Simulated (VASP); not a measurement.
# Si in VASP: notebook, part 2 of 2

VASP 6.6.1. Earlier steps stand in the parts before.

### Step 3. Single point, PBE

This run uses another cell than the first one, of 18.12 Å³/atom.

The input, INCAR:

```
PREC = Accurate
ENCUT = 520
EDIFF = 1E-6
ISMEAR = 0
SIGMA = 0.1
LREAL = F
LASPH = T
NELM = 60
ALGO = Normal
ISIF = 2
LWAVE = F
LCHARG = F
GGA = PE
NBANDS = 21
```

The input, KPOINTS:

```
Automatic mesh
0
Gamma
  10 10 6
```

The input, POSCAR:

```
Si
1.0
    3.8715041012      0.0000000000      0.0000000000
    0.0000000000      4.0415594598      0.0000000000
    0.0000000000      0.0000000000      6.9470938808
Si
6
Direct
    0.0000000000      0.5000000000      0.2500000000
    0.0000000000      0.5000000000      0.7500000000
    0.2488212577      0.8253491596      0.5000000000
    0.7511787423      0.1746508404      0.5000000000
    0.7511787423      0.8253491596      0.0000000000
    0.2488212577      0.1746508404      0.0000000000
```

Potentials or basis: VASP PAW PBE potentials, release 64 (Si).

On the command line:

```bash
$ cat potpaw_PBE.64/Si/POTCAR > POTCAR
$ mpirun -np 1 vasp_std > vasp.out
```

OUTCAR:

```text
PREC = Accurate
   ENCUT = 520
   EDIFF = 1E-6
   ISMEAR = 0
   LREAL = F
   LASPH = T
   NELM = 60
   ISIF = 2
   GGA = PE

 ion  position               nearest neighbor table
   1  0.000  0.500  0.250-   3 2.38   4 2.38   5 2.38   6 2.38
   2  0.000  0.500  0.750-   3 2.38   4 2.38   5 2.38   6 2.38
   3  0.249  0.825  0.500-   1 2.38   2 2.38   4 2.39   4 2.40
   4  0.751  0.175  0.500-   1 2.38   2 2.38   3 2.39   3 2.40
   5  0.751  0.825  0.000-   1 2.38   2 2.38   6 2.39   6 2.40
   6  0.249  0.175  0.000-   1 2.38   2 2.38   5 2.39   5 2.40

  LATTYP: Found a simple orthorhombic cell.
 ALAT       =     3.8715041012
 B/A-ratio  =     1.0439248814
 C/A-ratio  =     1.7944172857

  Lattice vectors:

 A1 = (   3.8715041012,   0.0000000000,   0.0000000000)
 A2 = (   0.0000000000,   4.0415594598,   0.0000000000)
 A3 = (   0.0000000000,   0.0000000000,   6.9470938808)

Analysis of symmetry for initial positions (statically):
=====================================================================
 Subroutine PRICEL returns:
 Original cell was already a primitive cell.

[... 183 lines left out ...]
 cond. band min:       7.3680319698   @ k =   0.0000   0.4000   0.1667
 fundamental gap:      0.0777956141
 Fermi energy:         7.3110041321

 k-point     1 :       0.0000    0.0000    0.0000
  band No.  band energies     occupation
      1      -5.6480      2.00000
      2      -3.5358      2.00000
      3      -1.8355      2.00000
      4       1.9075      2.00000
      5       2.4081      2.00000
      6       3.0302      2.00000
[... 565 lines left out ...]
     20      12.9578      0.00000
     21      13.4021      0.00000

 [... further k-points ...]

------------------------ aborting loop because EDIFF is reached ----------------------------------------

  FORCE on cell =-STRESS in cart. coord.  units (eV):
  Direction    XX          YY          ZZ          XY          YZ          ZX
  --------------------------------------------------------------------------------------
  -------------------------------------------------------------------------------------
  Total       -0.0745540     -0.0460756     -0.0533851      0.0000000      0.0000000      0.0000000
  in kB       -1.0988780     -0.6791245     -0.7868625      0.0000000      0.0000000      0.0000000
  external PRESSURE =      -0.8549550 kB  Pullay stress =       0.0000000 kB

 VOLUME and BASIS-vectors are now :
 -----------------------------------------------------------------------------
  energy-cutoff  :      520.00
  volume of cell :      108.70
      direct lattice vectors                 reciprocal lattice vectors
     3.871504101  0.000000000  0.000000000     0.258297544  0.000000000  0.000000000
     0.000000000  4.041559460  0.000000000     0.000000000  0.247429244  0.000000000
     0.000000000  0.000000000  6.947093881     0.000000000  0.000000000  0.143945082

 POSITION                                       TOTAL-FORCE (eV/Angst)
 -----------------------------------------------------------------------------------
      0.00000      2.02078      1.73677         0.000000      0.000000     -0.000000
      0.00000      2.02078      5.21032         0.000000      0.000000      0.000000
      0.96331      3.33570      3.47355        -0.010214      0.007312     -0.000000
      2.90819      0.70586      3.47355         0.010214     -0.007312      0.000000
      2.90819      3.33570      0.00000         0.010214      0.007312      0.000000
      0.96331      0.70586      0.00000        -0.010214     -0.007312     -0.000000
 -----------------------------------------------------------------------------------
    total drift:                                0.000000     -0.000000     -0.000000

  FREE ENERGIE OF THE ION-ELECTRON SYSTEM (eV)
  ---------------------------------------------------
  free  energy   TOTEN  =       -31.0766934003 eV

  energy  without entropy=      -31.0751776522  energy(sigma->0) =      -31.07593553
```

OSZICAR:

```text
N       E                     dE             d eps       ncg     rms          rms(c)
DAV:   1     0.398433014821E+02    0.39843E+02   -0.93099E+03  6048   0.950E+02
DAV:   2    -0.285059144265E+02   -0.68349E+02   -0.65506E+02  7601   0.134E+02
DAV:   3    -0.315277127412E+02   -0.30218E+01   -0.29930E+01  7993   0.251E+01
DAV:   4    -0.315604664551E+02   -0.32754E-01   -0.32730E-01  7494   0.327E+00
DAV:   5    -0.315609061904E+02   -0.43974E-03   -0.43971E-03  7929   0.367E-01    0.794E+00
DAV:   6    -0.311835647338E+02    0.37734E+00   -0.42257E-01  7405   0.257E+00    0.466E+00
DAV:   7    -0.310810687825E+02    0.10250E+00   -0.43392E-01  7563   0.266E+00    0.588E-01
DAV:   8    -0.310765511657E+02    0.45176E-02   -0.67799E-02  7020   0.123E+00    0.313E-01
DAV:   9    -0.310767429172E+02   -0.19175E-03   -0.25372E-03  7316   0.261E-01    0.149E-01
DAV:  10    -0.310766940249E+02    0.48892E-04   -0.39072E-04  7525   0.902E-02    0.430E-02
DAV:  11    -0.310766968418E+02   -0.28169E-05   -0.11138E-04  7585   0.478E-02    0.185E-02
DAV:  12    -0.310766935547E+02    0.32872E-05   -0.30235E-05  7116   0.250E-02    0.139E-02
DAV:  13    -0.310766934003E+02    0.15434E-06   -0.13518E-06  4823   0.626E-03
   1 F= -.31076693E+02 E0= -.31075936E+02  d E =-.151575E-02
```

Run time: 3.2 min. Hardware: 1 thread of Intel Xeon Platinum 8488C (Sapphire Rapids), shared host; peak memory 0.35 GiB.

What came out:

```
Free energy            : -31.0767 eV
Pressure               : -0.1 GPa
Largest force          : 0.013 eV/Å
Band gap on the k mesh : zero (bands 12 and 13 overlap by 0.29 eV)
```

Forces on the atoms (eV/Å):
```
Si   0.000  0.000  0.000
Si   0.000  0.000  0.000
Si  -0.010  0.007  0.000
Si   0.010 -0.007  0.000
Si   0.010  0.007  0.000
Si  -0.010 -0.007  0.000
```

Levels at points of the mesh, in eV from the Fermi level:
```tsv
k point	band 9	band 10	band 11	band 12	band 13	band 14	band 15	band 16
(0.00, 0.00, 0.00)	-2.37	-1.61	-1.60	-0.74	0.06	0.52	0.80	0.89
(0.50, 0.00, 0.00)	-1.99	-1.59	-1.56	-1.22	0.53	0.73	1.13	1.54
(0.00, 0.50, 0.00)	-1.29	-1.13	-0.88	-0.30	0.14	0.68	1.57	2.10
(0.50, 0.50, 0.00)	-4.45	-3.79	-3.04	-2.30	0.72	2.54	2.73	3.26
(0.00, 0.00, 0.50)	-2.30	-2.30	-1.78	-1.78	1.99	1.99	2.51	2.51
(0.50, 0.00, 0.50)	-2.48	-2.48	-2.19	-2.19	0.72	0.72	0.95	0.95
(0.00, 0.50, 0.50)	-1.87	-1.87	-0.91	-0.91	0.41	0.41	1.02	1.02
(0.50, 0.50, 0.50)	-3.60	-3.60	-2.23	-2.23	0.46	0.46	0.68	0.68
```

Caveat: semilocal functionals underestimate gaps, and a narrow one can read as zero.

The gap in the log of VASP goes by the Fermi energy; the results here count the filled bands.